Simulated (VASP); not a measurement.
# SiMo5 (F-43m) in VASP: notebook, part 3 of 3

VASP 6.6.1. The steps go on from the part before.

### Step 5. Single point, PBE

File INCAR:

```
PREC = Accurate
ENCUT = 500
EDIFF = 1E-6
ISMEAR = 0
SIGMA = 0.2
LREAL = False
LASPH = True
NELM = 120
ALGO = Normal
ISIF = 2
LWAVE = False
LCHARG = False
GGA = PE
NBANDS = 46
GGA_COMPAT = False
```

File KPOINTS:

```
regular mesh
0
Gamma
  4 4 4
```

File POSCAR:

```
SiMo5
1.0
    0.0000000000      3.6483161078      3.6483161078
    3.6483161078      0.0000000000      3.6483161078
    3.6483161078      3.6483161078      0.0000000000
Si Mo
1 5
Direct
    0.0000000000      0.0000000000      0.0000000000
    0.2500000000      0.2500000000      0.2500000000
    0.6253932293      0.1238203121      0.6253932293
    0.6253932293      0.6253932293      0.1238203121
    0.6253932293      0.6253932293      0.6253932293
    0.1238203121      0.6253932293      0.6253932293
```

Potentials or basis: VASP PAW PBE potentials, release 64 (Si, Mo_sv).

On the command line:

```bash
$ cat potpaw_PBE.64/Si/POTCAR potpaw_PBE.64/Mo_sv/POTCAR > POTCAR
$ mpirun -np 1 vasp_std > vasp.out
```

OUTCAR:

```text
PREC = Accurate
   ENCUT = 500
   EDIFF = 1E-6
   ISMEAR = 0
   LREAL = False
   LASPH = True
   NELM = 120
   ISIF = 2
   GGA = PE

 ion  position               nearest neighbor table
   1  0.000  0.000  0.000-   3 3.02   4 3.02   6 3.02   5 3.02   5 3.02   5 3.02   4 3.02   4 3.02
                             6 3.02   6 3.02   3 3.02   3 3.02   2 3.16   2 3.16   2 3.16   2 3.16
   2  0.250  0.250  0.250-   4 3.03   4 3.03   3 3.03   6 3.03   3 3.03   6 3.03   5 3.03   5 3.03
                             5 3.03   3 3.03   4 3.03   6 3.03   1 3.16   1 3.16   1 3.16   1 3.16
   3  0.625  0.124  0.625-   4 2.57   5 2.57   6 2.57   4 2.59   5 2.59   6 2.59   1 3.02   1 3.02
                             1 3.02   2 3.03   2 3.03   2 3.03
   4  0.625  0.625  0.124-   3 2.57   5 2.57   6 2.57   5 2.59   3 2.59   6 2.59   1 3.02   1 3.02
                             1 3.02   2 3.03   2 3.03   2 3.03
   5  0.625  0.625  0.625-   3 2.57   4 2.57   6 2.57   4 2.59   3 2.59   6 2.59   1 3.02   1 3.02
                             1 3.02   2 3.03   2 3.03   2 3.03
   6  0.124  0.625  0.625-   3 2.57   4 2.57   5 2.57   5 2.59   4 2.59   3 2.59   1 3.02   1 3.02
                             1 3.02   2 3.03   2 3.03   2 3.03

  LATTYP: Found a face centered cubic cell.
 ALAT       =     7.2966322156

  Lattice vectors:

 A1 = (   0.0000000000,   3.6483161078,   3.6483161078)
 A2 = (   3.6483161078,   0.0000000000,   3.6483161078)
 A3 = (   3.6483161078,   3.6483161078,   0.0000000000)

Analysis of symmetry for initial positions (statically):
=====================================================================
 Subroutine PRICEL returns:
 Original cell was already a primitive cell.

 Routine SETGRP: Setting up the symmetry group for a
 face centered cubic supercell.

 Subroutine GETGRP returns: Found 24 space group operations
 (whereof 24 operations were pure point group operations)
 out of a pool of 48 trial point group operations.

The static configuration has the point symmetry T_d .

Analysis of symmetry for dynamics (positions and initial velocities):
=====================================================================
 Subroutine PRICEL returns:
[... 125 lines left out ...]
   GGA     = PE    functional components
   LHFCALC =     F    Hartree Fock is set to
   AEXX    =    0.0000 exact exchange contribution
   IVDW    =     0    specifies the selected vdW correction
   LEPSILON=     F    determine dielectric tensor
   LRPA    =     F    only Hartree local field effects (RPA)
 non-spin polarized calculation
 Gauss-broadening in eV      SIGMA  =   0.20
  energy-cutoff  :      500.00
  volume of cell :       97.12
 maximum number of plane-waves:      2488
 NGX is ok and might be reduce to    40
   NGX = 19   NGY = 19   NGZ = 19

 number of electron      73.9999995 magnetization

 Free energy of the ion-electron system (eV)
  ---------------------------------------------------
  ext. energy  EPLUGINS =         0.00000000
  ---------------------------------------------------
  free energy    TOTEN  =       -57.89177580 eV

  energy without entropy =      -57.78380494  energy(sigma->0) =      -57.83779037

 E-fermi :  11.5573     XC(G=0): -12.7162

 val. band max:       11.5543859932   @ k =   0.5000   0.0000   0.0000
 cond. band min:      11.5935439499   @ k =  -0.2500   0.5000   0.2500
 fundamental gap:      0.0391579567
 Fermi energy:        11.5572881018

 k-point     1 :       0.0000    0.0000    0.0000
  band No.  band energies     occupation
      1     -49.7006      2.00000
      2     -49.6007      2.00000
      3     -49.2172      2.00000
      4     -49.2172      2.00000
      5     -49.2172      2.00000
      6     -25.1290      2.00000
[... 381 lines left out ...]
     45      13.8702      0.00000
     46      13.8704      0.00000

------------------------ aborting loop because EDIFF is reached ----------------------------------------

  FORCE on cell =-STRESS in cart. coord.  units (eV):
  Direction    XX          YY          ZZ          XY          YZ          ZX
  --------------------------------------------------------------------------------------
  -------------------------------------------------------------------------------------
  Total        0.2133442      0.2133442      0.2133442     -0.0000000     -0.0000000      0.0000000
  in kB        3.5195251      3.5195251      3.5195251     -0.0000000     -0.0000000      0.0000000
  external PRESSURE =       3.5195251 kB  Pullay stress =       0.0000000 kB

 VOLUME and BASIS-vectors are now :
 -----------------------------------------------------------------------------
  energy-cutoff  :      500.00
  volume of cell :       97.12
      direct lattice vectors                 reciprocal lattice vectors
     0.000000000  3.648316108  3.648316108    -0.137049528  0.137049528  0.137049528
     3.648316108  0.000000000  3.648316108     0.137049528 -0.137049528  0.137049528
     3.648316108  3.648316108  0.000000000     0.137049528  0.137049528 -0.137049528

 POSITION                                       TOTAL-FORCE (eV/Angst)
 -----------------------------------------------------------------------------------
      0.00000      0.00000      0.00000         0.000000      0.000000      0.000000
      1.82416      1.82416      1.82416         0.000000      0.000000      0.000000
      2.73337      4.56326      2.73337         0.006137     -0.006137      0.006137
      2.73337      2.73337      4.56326         0.006137      0.006137     -0.006137
      4.56326      4.56326      4.56326        -0.006137     -0.006137     -0.006137
      4.56326      2.73337      2.73337        -0.006137      0.006137      0.006137
 -----------------------------------------------------------------------------------
    total drift:                               -0.000000     -0.000000      0.000000

  FREE ENERGIE OF THE ION-ELECTRON SYSTEM (eV)
  ---------------------------------------------------
  free  energy   TOTEN  =       -57.8917758020 eV

  energy  without entropy=      -57.7838049409  energy(sigma->0) =      -57.83779037
```

OSZICAR:

```text
N       E                     dE             d eps       ncg     rms          rms(c)
DAV:   1     0.895751099310E+03    0.89575E+03   -0.45118E+04   736   0.160E+03
DAV:   2    -0.256301664287E+02   -0.92138E+03   -0.90055E+03   784   0.514E+02
DAV:   3    -0.604233636521E+02   -0.34793E+02   -0.33791E+02   984   0.912E+01
DAV:   4    -0.610811839791E+02   -0.65782E+00   -0.65313E+00   880   0.102E+01
DAV:   5    -0.610930917646E+02   -0.11908E-01   -0.11890E-01   920   0.139E+00    0.335E+01
DAV:   6    -0.599235212927E+02    0.11696E+01   -0.21210E+01   892   0.185E+01    0.166E+01
DAV:   7    -0.591401197797E+02    0.78340E+00   -0.27863E+01   890   0.181E+01    0.955E+00
DAV:   8    -0.579557482230E+02    0.11844E+01   -0.24244E+00   844   0.623E+00    0.240E+00
DAV:   9    -0.578947131660E+02    0.61035E-01   -0.31650E-01   938   0.263E+00    0.132E+00
DAV:  10    -0.578921972715E+02    0.25159E-02   -0.18449E-02   878   0.736E-01    0.215E-01
DAV:  11    -0.578921641861E+02    0.33085E-04   -0.43906E-03   946   0.353E-01    0.172E-01
DAV:  12    -0.578917757971E+02    0.38839E-03   -0.13353E-03   932   0.199E-01    0.428E-02
DAV:  13    -0.578917744162E+02    0.13809E-05   -0.54167E-05   956   0.377E-02    0.135E-02
DAV:  14    -0.578917774806E+02   -0.30644E-05   -0.14706E-05   820   0.190E-02    0.100E-02
DAV:  15    -0.578917760065E+02    0.14741E-05   -0.84981E-06   766   0.162E-02    0.252E-03
DAV:  16    -0.578917758020E+02    0.20449E-06   -0.62517E-07   490   0.481E-03
   1 F= -.57891776E+02 E0= -.57837790E+02  d E =-.107971E+00
```

stdout:

```text
POSCAR found type information on POSCAR SiMo
 POSCAR found :  2 types and       6 ions
 scaLAPACK will be used
 LDA part: xc-table for (Slater+PW92), standard interpolation
 POSCAR, INCAR and KPOINTS ok, starting setup
 FFT: planning ... GRIDC
 FFT: planning ... GRID_SOFT
 FFT: planning ... GRID
 WAVECAR not read
 entering main loop
```

Run time: 51 s. Hardware: 1 thread of AMD EPYC 9R45 (Zen 5), shared host; peak memory 0.2 GiB.

Results:

```
Free energy            : -57.8918 eV
Pressure               : 0.4 GPa
Largest force          : 0.011 eV/Å
Band gap on the k mesh : zero (band 37 reaches 12.88 eV, above the bottom of band 38 at 10.77 eV)
```

Forces on the atoms (eV/Å):
```
Si   0.000  0.000  0.000
Mo   0.000  0.000  0.000
Mo   0.006 -0.006  0.006
Mo   0.006  0.006 -0.006
Mo  -0.006 -0.006 -0.006
Mo  -0.006  0.006  0.006
```

Caveat: the k points lie up to 0.37 Å⁻¹ apart.

### Step 6. Summary

```tsv
cell	gap on the mesh (eV)	pressure (GPa)	largest force (eV/Å)
a = 5.157 Å, angles 60.0°, 6 atoms	none	0.6	0.02
a = 5.160 Å, angles 60.0°, 6 atoms	none	0.3	0.01
a = 5.158 Å, angles 60.0°, 6 atoms	none	0.6	0.03
a = 5.159 Å, angles 60.0°, 6 atoms	none	0.4	0.01
```

Alike in all rows: task single point; level PBE; potentials or basis VASP PAW PBE potentials, release 64 (Si, Mo_sv); no spin polarisation; k mesh 4 × 4 × 4; cutoff (eV) 500; smearing gaussian 0.2 eV.

Caveats: all runs use coarse meshes.

Absolute energies hang on the potentials; compare differences alone.
